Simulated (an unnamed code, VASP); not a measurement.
## Be3ZnTe4: VASP beside the unnamed code

INCAR

```
SYSTEM = Be3ZnTe4
PREC = Accurate
ENCUT = 600
EDIFF = 1E-7
ISMEAR = 0
SIGMA = 0.02
LREAL = .FALSE.
LASPH = .TRUE.
NELM = 80
ALGO = Normal
ISIF = 3
LWAVE = .FALSE.
LCHARG = .FALSE.
GGA = PE
IBRION = 2
NSW = 100
EDIFFG = -0.01
```

File KPOINTS:

```
regular mesh
0
G
  6 6 6
  0 0 0
```

The input POSCAR:

```
Be3ZnTe4
1.0
    5.7994868007      0.0000000000      0.0000000000
    0.0000000000      5.7994868007      0.0000000000
    0.0000000000      0.0000000000      5.7994868007
Be Zn Te
3 1 4
Direct
    0.0000000000      0.5000000000      0.0000000000
    0.0000000000      0.0000000000      0.5000000000
    0.5000000000      0.0000000000      0.0000000000
    0.5000000000      0.5000000000      0.5000000000
    0.2393183638      0.7606816362      0.7606816362
    0.2393183638      0.2393183638      0.2393183638
    0.7606816362      0.7606816362      0.2393183638
    0.7606816362      0.2393183638      0.7606816362
```

Input for the unnamed code:

```yaml
crystal:
  lattice:
    - [5.7994868007, 0.0, 0.0]
    - [0.0, 5.7994868007, 0.0]
    - [0.0, 0.0, 5.7994868007]
  atoms:
    - { symbol: Be, position: [0.0, 0.5, 0.0] }
    - { symbol: Be, position: [0.0, 0.0, 0.5] }
    - { symbol: Be, position: [0.5, 0.0, 0.0] }
    - { symbol: Zn, position: [0.5, 0.5, 0.5] }
    - { symbol: Te, position: [0.2393183638, 0.7606816362, 0.7606816362] }
    - { symbol: Te, position: [0.2393183638, 0.2393183638, 0.2393183638] }
    - { symbol: Te, position: [0.7606816362, 0.7606816362, 0.2393183638] }
    - { symbol: Te, position: [0.7606816362, 0.2393183638, 0.7606816362] }
basis:
  ecutwfc: 420
kpoints:
  mp_grid: { grid: [6, 6, 6] }
hamiltonian:
  xc: pbe
scf:
  occupations: { method: gaussian, width: 0.02 }
output:
  forces: true
  stress: true
  eigenvalues: true
  write_density: true
  write_potential: true
  elf: true
  volumetric_format: npy
relax:
  adjacent_minimum: "off"
  f_tol: 0.01
  max_steps: 80
  cell: { stress_tol: 0.05 }
```

Alike in both runs: task relaxation of cell and atoms; functional PBE; k mesh 6 × 6 × 6; occupations gaussian, width 0.02 eV; no spin polarisation.

|  | VASP | unnamed code |
| --- | --- | --- |
| version | VASP 6.6.1 | unnamed code |
| potentials or method | VASP PAW PBE potentials, release 64 (Be, Zn, Te), cutoff 600 eV | scalar-relativistic, plane waves, PAW |
| valence electrons in the cell | 42 | 82 |

```tsv
	VASP	unnamed code	unnamed code less VASP
gap on the k mesh at the Fermi level, each at its own relaxed structure (eV)	1.87	1.88	+0.010
relaxed volume (Å³/atom)	24.38	24.33	-0.049
relaxed cell length with the largest relative difference (Å)	5.799	5.796	-0.0039
```

VASP's potentials hold 42 valence electrons a cell and the unnamed code's 82, so a difference there can come from the potentials and not from the codes.

Neither program's run includes spin-orbit coupling. Noted on VASP's run: the relaxation stopped at its first step, so nothing moved.

Run times:

|  | VASP | unnamed code |
| --- | --- | --- |
| wall time | not given | 43 s |
| run on | 1 core | 1 thread |
| processor | Intel Xeon 8259CL | Intel Xeon 6975P-C (Granite Rapids) |
| launch command | `mpirun -np 1 vasp_std > vasp.out` | `dft run input.yaml --threads 1 --pin off --max-ram 2560MiB --backend cpu --events-out ev --progress --plain --runs-dir out` |

Each time is that of a single run on a host shared with other jobs, which can slow it. The unnamed code's time covers its whole relaxation, of 4 steps. The unnamed code was a development build. These times show the scale of the cost.
